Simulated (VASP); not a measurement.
# MnRuO2 (R-3m) in VASP: single point with r2SCAN

Aim: the single point of MnRuO2 with r2SCAN.

Everything below comes from runs of VASP 6.6.1. Logs are shortened: lines on timing, memory, paths and dates and some standing lists are left out, and cuts for length are marked.

## (1) The cell of the first run

It takes space group R-3m (No. 166, trigonal). The conventional cell has a = 2.941 Å, b = 2.941 Å, c = 14.680 Å, α = 90.00°, β = 90.00°, γ = 120.00°. O (site symmetry 3m) has 3 Mn at 1.91 Å and 3 Ru at 2.31 Å and 3 O at 2.45 Å within 2.5 Å. Within 3.1 Å of Ru (site symmetry -3m) lie 6 O at 2.31 Å and 6 Ru at 2.94 Å and 6 Mn at 2.98 Å. Within 2.5 Å of Mn (site symmetry -3m) lie 6 O at 1.91 Å.

## (2) Single point, r2SCAN

File POSCAR:

```
MnRuO2
1.0
    1.4703110000      2.5466480000      0.0000000000
   -1.4703110000      2.5466480000      0.0000000000
    0.0000000000     -1.6977660000      4.8933780000
O Ru Mn
2 1 1
Direct
    0.2268000000      0.2268000000      0.6804000000
    0.7732000000      0.7732000000      0.3196000000
    0.0000000000      0.0000000000      0.0000000000
    0.5000000000      0.5000000000      0.5000000000
```

File INCAR.step1:

```
PREC = Accurate
ENCUT = 660
ISMEAR = 1
SIGMA = 0.0878
LREAL = F
LASPH = T
NELM = 120
NBANDS = 28
GGA = PE
ALGO = Normal
EDIFF = 1E-5
LWAVE = T
LCHARG = F
GGA_COMPAT = F
```

File INCAR.step2:

```
PREC = Accurate
ENCUT = 660
EDIFF = 1E-6
ISMEAR = 1
SIGMA = 0.0878
LREAL = F
LASPH = T
NELM = 120
ALGO = Normal
ISIF = 2
LWAVE = F
LCHARG = T
METAGGA = R2SCAN
LMIXTAU = T
LELF = T
LVHAR = T
NBANDS = 28
ISTART = 1
GGA_COMPAT = F
```

File KPOINTS:

```
regular mesh
0
Gamma
  10 10 10
```

Potentials or basis: VASP PAW PBE potentials, release 64 (O, Ru_pv, Mn_pv).

Run with:

```console
cat potpaw_PBE.64/O/POTCAR potpaw_PBE.64/Ru_pv/POTCAR potpaw_PBE.64/Mn_pv/POTCAR > POTCAR
cp INCAR.step1 INCAR
mpirun -np 1 vasp_std > vasp.out
cp INCAR.step2 INCAR
mpirun -np 1 vasp_std > vasp.out
```

OUTCAR:

```text
PREC = Accurate
   ENCUT = 660
   EDIFF = 1E-6
   ISMEAR = 1
   LREAL = F
   LASPH = T
   NELM = 120
   ISIF = 2
   METAGGA = R2SCAN
   ISTART = 1

 ion  position               nearest neighbor table
   1  0.227  0.227  0.680-   4 1.91   4 1.91   4 1.91   3 2.31   3 2.31   3 2.31
   2  0.773  0.773  0.320-   4 1.91   4 1.91   4 1.91   3 2.31   3 2.31   3 2.31
   3  0.000  0.000  0.000-   1 2.31   2 2.31   2 2.31   2 2.31   1 2.31   1 2.31   4 2.98   4 2.98
                             4 2.98   4 2.98   4 2.98   4 2.98
   4  0.500  0.500  0.500-   1 1.91   2 1.91   1 1.91   1 1.91   2 1.91   2 1.91   3 2.98   3 2.98
                             3 2.98   3 2.98   3 2.98   3 2.98

  LATTYP: Found a trigonal (rhomboedric) cell.
 ALAT       =     5.1795331196
 COS(alpha) =     0.8388363185

  Lattice vectors:

 A1 = (   1.4703110000,   0.8488820000,   4.8933780000)
 A2 = (  -1.4703110000,   0.8488820000,   4.8933780000)
 A3 = (   0.0000000000,  -1.6977660000,   4.8933780000)

Analysis of symmetry for initial positions (statically):
=====================================================================
 Subroutine PRICEL returns:
 Original cell was already a primitive cell.

 Routine SETGRP: Setting up the symmetry group for a
 trigonal (rhombohedral) supercell.

 Subroutine GETGRP returns: Found 12 space group operations
 (whereof 12 operations were pure point group operations)
 out of a pool of 12 trial point group operations.

The static configuration has the point symmetry D_3d.

Analysis of symmetry for dynamics (positions and initial velocities):
=====================================================================
 Subroutine PRICEL returns:
 Original cell was already a primitive cell.

 Routine SETGRP: Setting up the symmetry group for a
 trigonal (rhombohedral) supercell.

 Subroutine GETGRP returns: Found 12 space group operations
 (whereof 12 operations were pure point group operations)
 out of a pool of 12 trial point group operations.

The dynamic configuration has the point symmetry D_3d.

 Subroutine INISYM returns: Found 12 space group operations
 (whereof 12 operations are pure point group operations),
 and found     1 'primitive' translations

----------------------------------------------------------------------------------------

                                     Primitive cell

  volume of cell :      36.6452

  direct lattice vectors                    reciprocal lattice vectors
     1.470311000  2.546648000  0.000000000     0.340064109  0.196336518  0.068119296
    -1.470311000  2.546648000  0.000000000    -0.340064109  0.196336518  0.068119296
     0.000000000 -1.697766000  4.893378000     0.000000000  0.000000000  0.204357808

  length of vectors
     2.940617362  2.940617362  5.179532570     0.398537156  0.398537156  0.204357808

  position of ions in fractional coordinates (direct lattice)
     0.226800000  0.226800000  0.680400000
     0.773200000  0.773200000  0.319600000
     0.000000000  0.000000000  0.000000000
     0.500000000  0.500000000  0.500000000

  ion indices of the primitive-cell ions
   primitive index   ion index
                 1           1
                 2           2
                 3           3
                 4           4

----------------------------------------------------------------------------------------

 KPOINTS: regular mesh

Automatic generation of k-mesh.
 Grid dimensions read from file:
 generate k-points for:   10   10   10

 Generating k-lattice:

  Cartesian coordinates                     Fractional coordinates (reciprocal lattice)
     0.034006411  0.019633652  0.006811930     0.100000000  0.000000000 -0.000000000
    -0.034006411  0.019633652  0.006811930     0.000000000  0.100000000 -0.000000000
     0.000000000  0.000000000  0.020435781     0.000000000  0.000000000  0.100000000

  Length of vectors
     0.039853716  0.039853716  0.020435781

  Shift w.r.t. Gamma in fractional coordinates (k-lattice)
     0.000000000  0.000000000  0.000000000

 Subroutine IBZKPT returns following result:
 ===========================================

 Found    116 irreducible k-points:

 Following reciprocal coordinates:
            Coordinates               Weight
  0.000000  0.000000  0.000000      1.000000
  0.100000 -0.000000  0.000000      6.000000
  0.200000 -0.000000  0.000000      6.000000
  0.300000 -0.000000 -0.000000      6.000000
  0.400000 -0.000000  0.000000      6.000000
  0.500000 -0.000000  0.000000      3.000000
[... 16 lines left out ...]
  0.300000  0.300000  0.000000      6.000000
  0.400000  0.300000 -0.000000     12.000000
 [... further k-points ...]
   k-points           NKPTS =    116   k-points in BZ     NKDIM =    116   number of bands    NBANDS=     28
   number of dos      NEDOS =    301   number of ions     NIONS =      4
   total plane-waves  NPLWV =  37632
   dimension x,y,z NGX =    28 NGY =   28 NGZ =   48
   dimension x,y,z NGXF=    56 NGYF=   56 NGZF=   96
   ions per type =               2   1   1
   NGX,Y,Z   is equivalent  to a cutoff of  15.83, 15.83, 15.41 a.u.
   NGXF,Y,Z  is equivalent  to a cutoff of  31.66, 31.66, 30.81 a.u.
 SYSTEM =  unknown system
   PREC   = accura    normal or accurate (medium, high low for compatibility)
   ISTART =      1    job   : 0-new  1-cont  2-samecut
   ICHARG =      0    charge: 1-file 2-atom 10-const
   ISPIN  =      1    spin polarized calculation?
   LNONCOLLINEAR =      F non collinear calculations
   LSORBIT =      F    spin-orbit coupling
   LASPH  =      T    aspherical Exc in radial PAW
   ENCUT  =  660.0 eV  48.51 Ry    6.96 a.u.   6.16  6.16 10.85*2*pi/ulx,y,z
   NELM   =    120;   NELMIN=  2; NELMDL=  0     # of ELM steps
   EDIFF  = 0.1E-05   stopping-criterion for ELM
   LREAL  =      F    real-space projection
   EDIFFG = 0.1E-04   stopping-criterion for IOM
   NSW    =      0    number of steps for IOM
   IBRION =     -1    ionic relax: 0-MD 1-quasi-New 2-CG
   NFREE  =      0    steps in history (QN), initial steepest desc. (CG)
   ISIF   =      2    stress and relaxation
   ISYM   =      2    0-nonsym 1-usesym 2-fastsym
   POTIM  = 0.5000    time-step for ionic-motion
   TEBEG  =    0.0;   TEEND  =   0.0 temperature during run
   PSTRESS=    0.0 pullay stress
   NELECT =      39.0000    total number of electrons
   NUPDOWN=      -1.0000    fix difference up-down
   EMIN   =  10.00;   EMAX   =-10.00  energy-range for DOS
   EFERMI =   0.00;   METHOD = LEGACY
   ISMEAR =     1;   SIGMA  =   0.09  broadening in eV -4-tet -1-fermi 0-gaus
   EFERMI_NEDOS =   21; number of points for ismear=-14 and -15
   IALGO  =     38    algorithm
   IMIX   =      4    mixing-type and parameters
     AMIX     =   0.40;   BMIX     =  1.00
     AMIX_MAG =   1.60;   BMIX_MAG =  1.00
  volume/ion in A,a.u.               =       9.16        61.82
  Fermi-wavevector in a.u.,A,eV,Ry     =   1.671440  3.158563 38.010745  2.793711
  Thomas-Fermi vector in A             =   2.756762
   LORBIT       =      0    0 simple, 1 ext, 2 COOP (PROOUT), +10 PAW based schemes
   METAGGA = R2SCAN    functional components
   LHFCALC =     F    Hartree Fock is set to
   AEXX    =    0.0000 exact exchange contribution
   IVDW    =     0    specifies the selected vdW correction
   LEPSILON=     F    determine dielectric tensor
   LRPA    =     F    only Hartree local field effects (RPA)
 non-spin polarized calculation
 Methfessel and Paxton  Order N= 1 SIGMA  =   0.09
  energy-cutoff  :      660.00
  volume of cell :       36.65
 maximum number of plane-waves:      1428
 NGX is ok and might be reduce to    28
   NGX = 13   NGY = 13   NGZ = 21

 number of electron      38.9999999 magnetization

 Free energy of the ion-electron system (eV)
  ---------------------------------------------------
  ext. energy  EPLUGINS =         0.00000000
  ---------------------------------------------------
  free energy    TOTEN  =       -52.40280663 eV

  energy without entropy =      -52.40355136  energy(sigma->0) =      -52.40305488

 E-fermi :  10.9541     XC(G=0): -14.4701

 val. band max:       10.9472544188   @ k =   0.5000   0.1000   0.1000
 cond. band min:      10.9575571112   @ k =   0.0000   0.0000   0.5000
 fundamental gap:      0.0103026925
 Fermi energy:        10.9541228732

 k-point     1 :       0.0000    0.0000    0.0000
  band No.  band energies     occupation
      1     -39.1994      2.00000
      2     -38.9529      2.00000
      3     -38.9526      2.00000
      4     -33.3512      2.00000
      5     -33.1810      2.00000
      6     -33.1810      2.00000
[... 20 lines left out ...]
     27      20.6125      0.00000
     28      24.1379      0.00000

 k-point     2 :       0.1000   -0.0000    0.0000
  band No.  band energies     occupation
      1     -39.1965      2.00000
      2     -38.9681      2.00000
      3     -38.9560      2.00000
      4     -33.3458      2.00000
      5     -33.2160      2.00000
      6     -33.1893      2.00000
[... 20 lines left out ...]
     27      20.6125      0.00000
     28      24.0542      0.00000

 k-point     3 :       0.2000   -0.0000    0.0000
  band No.  band energies     occupation
      1     -39.1890      2.00000
      2     -39.0078      2.00000
      3     -38.9645      2.00000
      4     -33.3316      2.00000
      5     -33.3069      2.00000
      6     -33.2109      2.00000
[... 20 lines left out ...]
     27      20.6125      0.00000
     28      23.8933      0.00000

 k-point     4 :       0.3000   -0.0000   -0.0000
  band No.  band energies     occupation
      1     -39.1798      2.00000
      2     -39.0564      2.00000
      3     -38.9751      2.00000
      4     -33.4179      2.00000
      5     -33.3138      2.00000
      6     -33.2374      2.00000
[... 578 lines left out ...]
     27      21.5083      0.00000
     28      22.7542      0.00000

 k-point    23 :       0.3000    0.3000    0.0000
  band No.  band energies     occupation
      1     -39.1800      2.00000
      2     -39.0565      2.00000
      3     -38.9754      2.00000
      4     -33.4175      2.00000
      5     -33.3136      2.00000
      6     -33.2373      2.00000
[... 20 lines left out ...]
     27      20.7934      0.00000
     28      22.7877      0.00000

 k-point    24 :       0.4000    0.3000   -0.0000
  band No.  band energies     occupation
      1     -39.1750      2.00000
      2     -39.0769      2.00000
      3     -38.9881      2.00000
      4     -33.4637      2.00000
      5     -33.3034      2.00000
      6     -33.2673      2.00000
[... 20 lines left out ...]
     27      21.5887      0.00000
     28      21.8638      0.00000

 [... further k-points ...]

------------------------ aborting loop because EDIFF is reached ----------------------------------------

  FORCE on cell =-STRESS in cart. coord.  units (eV):
  Direction    XX          YY          ZZ          XY          YZ          ZX
  --------------------------------------------------------------------------------------
  -------------------------------------------------------------------------------------
  Total        3.5467996      3.5467847      4.4284470      0.0000000     -0.0000006     -0.0000000
  in kB      155.0709131    155.0702610    193.6177378      0.0000000     -0.0000264     -0.0000000
  external PRESSURE =     167.9196373 kB  Pullay stress =       0.0000000 kB

 VOLUME and BASIS-vectors are now :
 -----------------------------------------------------------------------------
  energy-cutoff  :      660.00
  volume of cell :       36.65
      direct lattice vectors                 reciprocal lattice vectors
     1.470311000  2.546648000  0.000000000     0.340064109  0.196336518  0.068119296
    -1.470311000  2.546648000  0.000000000    -0.340064109  0.196336518  0.068119296
     0.000000000 -1.697766000  4.893378000     0.000000000  0.000000000  0.204357808

 POSITION                                       TOTAL-FORCE (eV/Angst)
 -----------------------------------------------------------------------------------
      0.00000     -0.00000      3.32945         0.000000     -0.000000      1.138357
      0.00000      3.39553      1.56392         0.000000      0.000000     -1.138357
      0.00000      0.00000      0.00000         0.000000     -0.000000      0.000000
      0.00000      1.69776      2.44669         0.000000     -0.000000      0.000000
 -----------------------------------------------------------------------------------
    total drift:                               -0.000000     -0.000000      0.000000

  FREE ENERGIE OF THE ION-ELECTRON SYSTEM (eV)
  ---------------------------------------------------
  free  energy   TOTEN  =       -52.4028066311 eV

  energy  without entropy=      -52.4035513633  energy(sigma->0) =      -52.40305488
```

It took 22 min on 1 thread of AMD EPYC 7R43 (Zen 3), shared host; peak memory 0.29 GiB.

Results:

| Quantity | Value |
| --- | --- |
| Free energy | -52.4028 eV |
| Pressure | 16.8 GPa |
| Largest force | 1.138 eV/Å |
| Band gap on the k mesh | zero (an odd number of electrons rules out a gap without spin polarisation) |

Forces on the atoms (eV/Å):
```
O    0.000  0.000  1.138
O    0.000  0.000 -1.138
Ru   0.000  0.000  0.000
Mn   0.000  0.000  0.000
```

Caveat: the cell stands under pressure; an empty level that is flat over the whole mesh can mark a ghost state of the potentials, or a narrow d or f band; the PAW data sets were made with another functional, which shifts forces and pressure a little; an odd number of electrons without spin polarisation forces a metal; a magnetic or distorted state may lie lower; the run has no spin polarisation; semilocal functionals often make such compounds metallic where correlation or magnetic order opens a gap, which also shifts bond lengths.
